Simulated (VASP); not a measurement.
# Si5N (I4/m) in VASP: single point with PBE

Aim: the single point of Si5N with PBE.

Everything below comes from runs of VASP 6.6.1. Logs are shortened: lines on timing, memory, paths and dates and some standing lists are left out, and cuts for length are marked.

### 1 The cell of the first run

Symmetry: I4/m, No. 87, tetragonal system. The conventional cell has a = 5.924 Å, b = 5.924 Å, c = 4.459 Å, α = 90.00°, β = 90.00°, γ = 90.00°. Within 2.9 Å of Si (site symmetry 4/m) lie 2 N at 2.23 Å and 4 Si at 2.47 Å. Si (site symmetry m) has 1 N at 2.06 Å and 2 Si at 2.47 to 2.51 Å within 2.7 Å. N (site symmetry 4/m) has 6 Si at 2.06 to 2.23 Å within 2.7 Å.

### 2 Single point, PBE

File INCAR:

```
PREC = Accurate
ENCUT = 600
EDIFF = 1E-6
ISMEAR = 0
SIGMA = 0.2
LREAL = F
LASPH = T
NELM = 120
ALGO = Normal
ISIF = 2
LWAVE = F
LCHARG = T
GGA = PE
LELF = T
LVHAR = T
NBANDS = 22
GGA_COMPAT = F
```

File KPOINTS:

```
regular mesh
0
Gamma
  5 5 5
```

File POSCAR:

```
Si5N
1.0
   -2.9621199774      2.9621199774      2.2293586802
    2.9621199774     -2.9621199774      2.2293586802
    2.9621199774      2.9621199774     -2.2293586802
Si N
5 1
Direct
    0.5000000000      0.5000000000      0.0000000000
    0.1216840213      0.6735595020      0.7952435232
    0.6735595020      0.8783159787      0.5518754807
    0.8783159787      0.3264404980      0.2047564768
    0.3264404980      0.1216840213      0.4481245193
    0.0000000000      0.0000000000      0.0000000000
```

Potentials or basis: VASP PAW PBE potentials, release 64 (Si, N).

Command:

```sh
$ cat potpaw_PBE.64/Si/POTCAR potpaw_PBE.64/N/POTCAR > POTCAR
$ mpirun -np 1 vasp_std > vasp.out
```

OUTCAR:

```text
PREC = Accurate
   ENCUT = 600
   EDIFF = 1E-6
   ISMEAR = 0
   LREAL = F
   LASPH = T
   NELM = 120
   ISIF = 2
   GGA = PE

 ion  position               nearest neighbor table
   1  0.500  0.500  0.000-   6 2.23   6 2.23   5 2.47   3 2.47   4 2.47   2 2.47   2 3.04   4 3.04
                             3 3.04   5 3.04   5 3.04   3 3.04   2 3.04   4 3.04
   2  0.122  0.674  0.795-   6 2.06   1 2.47   4 2.51   4 2.85   4 2.85   5 2.85   3 2.85   5 2.85
                             3 2.85   3 2.92   5 2.92   1 3.04   1 3.04
   3  0.674  0.878  0.552-   6 2.06   1 2.47   5 2.51   5 2.85   5 2.85   4 2.85   2 2.85   4 2.85
                             2 2.85   2 2.92   4 2.92   1 3.04   1 3.04
   4  0.878  0.326  0.205-   6 2.06   1 2.47   2 2.51   2 2.85   2 2.85   3 2.85   5 2.85   3 2.85
                             5 2.85   5 2.92   3 2.92   1 3.04   1 3.04
   5  0.326  0.122  0.448-   6 2.06   1 2.47   3 2.51   3 2.85   3 2.85   2 2.85   4 2.85   2 2.85
                             4 2.85   4 2.92   2 2.92   1 3.04   1 3.04
   6  0.000  0.000  0.000-   3 2.06   5 2.06   4 2.06   2 2.06   1 2.23   1 2.23

  LATTYP: Found a body centered tetragonal cell.
 ALAT       =     5.9242399548
 C/A-ratio  =     0.7526226815

  Lattice vectors:

 A1 = (  -2.9621199774,   2.9621199774,   2.2293586802)
 A2 = (   2.9621199774,  -2.9621199774,   2.2293586802)
 A3 = (   2.9621199774,   2.9621199774,  -2.2293586802)

Analysis of symmetry for initial positions (statically):
=====================================================================
 Subroutine PRICEL returns:
 Original cell was already a primitive cell.

 Routine SETGRP: Setting up the symmetry group for a
 body centered tetragonal supercell.

 Subroutine GETGRP returns: Found  8 space group operations
 (whereof  8 operations were pure point group operations)
 out of a pool of 16 trial point group operations.

The static configuration has the point symmetry C_4h.

Analysis of symmetry for dynamics (positions and initial velocities):
=====================================================================
 Subroutine PRICEL returns:
 Original cell was already a primitive cell.

 Routine SETGRP: Setting up the symmetry group for a
 body centered tetragonal supercell.

 Subroutine GETGRP returns: Found  8 space group operations
 (whereof  8 operations were pure point group operations)
 out of a pool of 16 trial point group operations.

The dynamic configuration has the point symmetry C_4h.

 Subroutine INISYM returns: Found  8 space group operations
 (whereof  8 operations are pure point group operations),
 and found     1 'primitive' translations

----------------------------------------------------------------------------------------

                                     Primitive cell

  volume of cell :      78.2430

  direct lattice vectors                    reciprocal lattice vectors
    -2.962119977  2.962119977  2.229358680     0.000000000  0.168798024  0.224279747
     2.962119977 -2.962119977  2.229358680     0.168798024  0.000000000  0.224279747
     2.962119977  2.962119977 -2.229358680     0.168798024  0.168798024  0.000000000

  length of vectors
     4.745350319  4.745350319  4.745350319     0.280703006  0.280703006  0.238716455

  position of ions in fractional coordinates (direct lattice)
     0.500000000  0.500000000  0.000000000
     0.121684021  0.673559502  0.795243523
     0.673559502  0.878315979  0.551875481
     0.878315979  0.326440498  0.204756477
     0.326440498  0.121684021  0.448124519
     0.000000000  0.000000000  0.000000000

  ion indices of the primitive-cell ions
   primitive index   ion index
                 1           1
                 2           2
                 3           3
                 4           4
                 5           5
                 6           6

----------------------------------------------------------------------------------------

 KPOINTS: regular mesh

Automatic generation of k-mesh.
 Grid dimensions read from file:
 generate k-points for:    5    5    5

 Generating k-lattice:

  Cartesian coordinates                     Fractional coordinates (reciprocal lattice)
     0.000000000  0.033759605  0.044855949     0.200000000  0.000000000 -0.000000000
     0.033759605  0.000000000  0.044855949     0.000000000  0.200000000 -0.000000000
     0.033759605  0.033759605  0.000000000     0.000000000  0.000000000  0.200000000

  Length of vectors
     0.056140601  0.056140601  0.047743291

  Shift w.r.t. Gamma in fractional coordinates (k-lattice)
     0.000000000  0.000000000  0.000000000

 Subroutine IBZKPT returns following result:
 ===========================================

 Found     21 irreducible k-points:

 Following reciprocal coordinates:
            Coordinates               Weight
  0.000000  0.000000  0.000000      1.000000
  0.200000  0.000000 -0.000000      8.000000
  0.400000  0.000000  0.000000      8.000000
  0.200000  0.200000 -0.000000      8.000000
  0.400000  0.200000 -0.000000      8.000000
 -0.200000 -0.400000  0.000000      8.000000
[... 13 lines left out ...]
 -0.400000  0.400000  0.400000      4.000000
 -0.400000 -0.400000  0.400000      2.000000
   k-points           NKPTS =     21   k-points in BZ     NKDIM =     21   number of bands    NBANDS=     22
   number of dos      NEDOS =    301   number of ions     NIONS =      6
   total plane-waves  NPLWV =  64000
   dimension x,y,z NGX =    40 NGY =   40 NGZ =   40
   dimension x,y,z NGXF=    80 NGYF=   80 NGZF=   80
   ions per type =               5   1
   NGX,Y,Z   is equivalent  to a cutoff of  14.01, 14.01, 14.01 a.u.
   NGXF,Y,Z  is equivalent  to a cutoff of  28.03, 28.03, 28.03 a.u.
 SYSTEM =  unknown system
   PREC   = accura    normal or accurate (medium, high low for compatibility)
   ISTART =      0    job   : 0-new  1-cont  2-samecut
   ICHARG =      2    charge: 1-file 2-atom 10-const
   ISPIN  =      1    spin polarized calculation?
   LNONCOLLINEAR =      F non collinear calculations
   LSORBIT =      F    spin-orbit coupling
   LASPH  =      T    aspherical Exc in radial PAW
   ENCUT  =  600.0 eV  44.10 Ry    6.64 a.u.   9.48  9.48  9.48*2*pi/ulx,y,z
   NELM   =    120;   NELMIN=  2; NELMDL= -5     # of ELM steps
   EDIFF  = 0.1E-05   stopping-criterion for ELM
   LREAL  =      F    real-space projection
[... 7 lines left out ...]
   TEBEG  =    0.0;   TEEND  =   0.0 temperature during run
   PSTRESS=    0.0 pullay stress
   NELECT =      25.0000    total number of electrons
   NUPDOWN=      -1.0000    fix difference up-down
   EMIN   =  10.00;   EMAX   =-10.00  energy-range for DOS
   EFERMI =   0.00;   METHOD = LEGACY
   ISMEAR =     0;   SIGMA  =   0.20  broadening in eV -4-tet -1-fermi 0-gaus
   EFERMI_NEDOS =   21; number of points for ismear=-14 and -15
   IALGO  =     38    algorithm
   IMIX   =      4    mixing-type and parameters
     AMIX     =   0.40;   BMIX     =  1.00
     AMIX_MAG =   1.60;   BMIX_MAG =  1.00
  volume/ion in A,a.u.               =      13.04        88.00
  Fermi-wavevector in a.u.,A,eV,Ry     =   1.119197  2.114975 17.042675  1.252601
  Thomas-Fermi vector in A             =   2.255834
   LORBIT       =      0    0 simple, 1 ext, 2 COOP (PROOUT), +10 PAW based schemes
   GGA     = PE    functional components
   LHFCALC =     F    Hartree Fock is set to
   AEXX    =    0.0000 exact exchange contribution
   IVDW    =     0    specifies the selected vdW correction
   LEPSILON=     F    determine dielectric tensor
   LRPA    =     F    only Hartree local field effects (RPA)
 non-spin polarized calculation
 Gauss-broadening in eV      SIGMA  =   0.20
  energy-cutoff  :      600.00
  volume of cell :       78.24
 maximum number of plane-waves:      2626
 NGX is ok and might be reduce to    40

 number of electron      24.9999999 magnetization

 Free energy of the ion-electron system (eV)
  ---------------------------------------------------
  ext. energy  EPLUGINS =         0.00000000
  ---------------------------------------------------
  free energy    TOTEN  =       -31.99093235 eV

  energy without entropy =      -31.96953623  energy(sigma->0) =      -31.98023429

 E-fermi :  10.0957     XC(G=0): -11.3348

 val. band max:        9.9946423704   @ k =  -0.4000   0.4000   0.4000
 cond. band min:      10.1448302340   @ k =   0.0000   0.0000   0.0000
 fundamental gap:      0.1501878636
 Fermi energy:        10.0957338319

 k-point     1 :       0.0000    0.0000    0.0000
  band No.  band energies     occupation
      1      -7.3629      2.00000
      2      -1.4775      2.00000
      3       1.8991      2.00000
      4       1.8991      2.00000
      5       3.6140      2.00000
      6       3.9593      2.00000
[... 14 lines left out ...]
     21      17.8294      0.00000
     22      19.5726      0.00000

 k-point     2 :       0.2000    0.0000   -0.0000
  band No.  band energies     occupation
      1      -7.1689      2.00000
      2      -1.6691      2.00000
      3       1.4849      2.00000
      4       1.8321      2.00000
      5       2.3521      2.00000
      6       3.7317      2.00000
[... 14 lines left out ...]
     21      17.2368      0.00000
     22      17.3548      0.00000

 k-point     3 :       0.4000    0.0000    0.0000
  band No.  band energies     occupation
      1      -6.8074      2.00000
      2      -1.8601      2.00000
      3       0.6065      2.00000
      4       1.1185      2.00000
      5       1.4465      2.00000
      6       2.8846      2.00000
[... 14 lines left out ...]
     21      15.8560      0.00000
     22      16.5469      0.00000

 k-point     4 :       0.2000    0.2000   -0.0000
  band No.  band energies     occupation
      1      -6.8571      2.00000
      2      -1.7872      2.00000
      3       0.5824      2.00000
      4       1.0708      2.00000
      5       1.9909      2.00000
      6       3.0904      2.00000
[... 14 lines left out ...]
     21      15.7869      0.00000
     22      16.4694      0.00000

 k-point     5 :       0.4000    0.2000   -0.0000
  band No.  band energies     occupation
      1      -6.7277      2.00000
      2      -1.6278      2.00000
      3      -0.6363      2.00000
      4       1.1218      2.00000
      5       1.7198      2.00000
      6       3.4023      2.00000
[... 14 lines left out ...]
     21      16.3509      0.00000
     22      17.0522      0.00000

 k-point     6 :      -0.2000   -0.4000    0.0000
  band No.  band energies     occupation
      1      -6.7277      2.00000
      2      -1.6223      2.00000
      3      -0.6499      2.00000
      4       1.1504      2.00000
      5       1.6736      2.00000
      6       3.6890      2.00000
[... 14 lines left out ...]
     21      16.4729      0.00000
     22      17.2469      0.00000

 k-point     7 :      -0.4000    0.2000    0.0000
  band No.  band energies     occupation
      1      -6.9808      2.00000
      2      -1.9428      2.00000
      3       0.3331      2.00000
      4       1.6960      2.00000
      5       2.3754      2.00000
      6       4.0393      2.00000
[... 249 lines left out ...]
      6       3.5025      2.00000
[... 14 lines left out ...]
     21      16.2071      0.00000
     22      16.2198      0.00000

 k-point    18 :      -0.2000   -0.4000    0.2000
  band No.  band energies     occupation
      1      -6.6996      2.00000
      2      -1.5284      2.00000
      3      -0.1180      2.00000
      4       0.3776      2.00000
      5       1.8703      2.00000
      6       2.7587      2.00000
[... 14 lines left out ...]
     21      15.9635      0.00000
     22      16.9898      0.00000

 k-point    19 :      -0.2000   -0.2000    0.2000
  band No.  band energies     occupation
      1      -6.9230      2.00000
      2      -1.7181      2.00000
      3       1.2924      2.00000
      4       1.2924      2.00000
      5       2.2735      2.00000
      6       2.5904      2.00000
[... 14 lines left out ...]
     21      15.9122      0.00000
     22      17.3423      0.00000

 k-point    20 :      -0.4000    0.4000    0.4000
  band No.  band energies     occupation
      1      -6.7504      2.00000
      2      -1.4159      2.00000
      3      -0.5964      2.00000
      4       0.7312      2.00000
      5       1.7149      2.00000
      6       2.2515      2.00000
[... 14 lines left out ...]
     21      15.5904      0.00000
     22      16.1885      0.00000

 k-point    21 :      -0.4000   -0.4000    0.4000
  band No.  band energies     occupation
      1      -6.6684      2.00000
      2      -0.4871      2.00000
      3      -0.4871      2.00000
      4      -0.2427      2.00000
      5       0.0547      2.00000
      6       4.3794      2.00000
[... 14 lines left out ...]
     21      15.1583      0.00000
     22      15.8619      0.00000

------------------------ aborting loop because EDIFF is reached ----------------------------------------

  FORCE on cell =-STRESS in cart. coord.  units (eV):
  Direction    XX          YY          ZZ          XY          YZ          ZX
  --------------------------------------------------------------------------------------
  -------------------------------------------------------------------------------------
  Total       -0.0783831     -0.0783831      0.2163089     -0.0000001     -0.0000000      0.0000000
  in kB       -1.6050478     -1.6050478      4.4293483     -0.0000012     -0.0000000      0.0000000
  external PRESSURE =       0.4064175 kB  Pullay stress =       0.0000000 kB

 VOLUME and BASIS-vectors are now :
 -----------------------------------------------------------------------------
  energy-cutoff  :      600.00
  volume of cell :       78.24
      direct lattice vectors                 reciprocal lattice vectors
    -2.962119977  2.962119977  2.229358680     0.000000000  0.168798024  0.224279747
     2.962119977 -2.962119977  2.229358680     0.168798024  0.000000000  0.224279747
     2.962119977  2.962119977 -2.229358680     0.168798024  0.168798024  0.000000000

 POSITION                                       TOTAL-FORCE (eV/Angst)
 -----------------------------------------------------------------------------------
      0.00000      0.00000      2.22936        -0.000000      0.000000     -0.000000
      3.99033      0.72089      0.00000         0.045207      0.034884      0.000000
      2.24123      1.02821      2.22936        -0.034884      0.045207      0.000000
     -1.02821      2.24123      2.22936        -0.045207     -0.034884     -0.000000
      0.72089      1.93391     -0.00000         0.034884     -0.045207     -0.000000
      0.00000      0.00000      0.00000        -0.000000      0.000000     -0.000000
 -----------------------------------------------------------------------------------
    total drift:                                0.000000     -0.000000      0.000000

  FREE ENERGIE OF THE ION-ELECTRON SYSTEM (eV)
  ---------------------------------------------------
  free  energy   TOTEN  =       -31.9909323467 eV

  energy  without entropy=      -31.9695362272  energy(sigma->0) =      -31.98023429
```

Run time: 48 s. Hardware: 1 thread of Intel Xeon 8481C, shared host; peak memory 0.24 GiB.

What came out:

```yaml
Free_energy: -31.9909 eV
Pressure: 0.0 GPa
Largest_force: 0.057 eV/Å
Band_gap_on_the_k_mesh: zero (an odd number of electrons rules out a gap without spin polarisation)
```

Forces on the atoms (eV/Å):
```
Si   0.000  0.000  0.000
Si   0.045  0.035  0.000
Si  -0.035  0.045  0.000
Si  -0.045 -0.035  0.000
Si   0.035 -0.045  0.000
N    0.000  0.000  0.000
```

Stress tensor (GPa, compression positive):
```
-0.16  0.00  0.00
 0.00 -0.16  0.00
 0.00  0.00  0.44
```

Caveat: an odd number of electrons without spin polarisation forces a metal; a magnetic or distorted state may lie lower.

The gap in the log of VASP goes by the Fermi energy; the results here count the filled bands.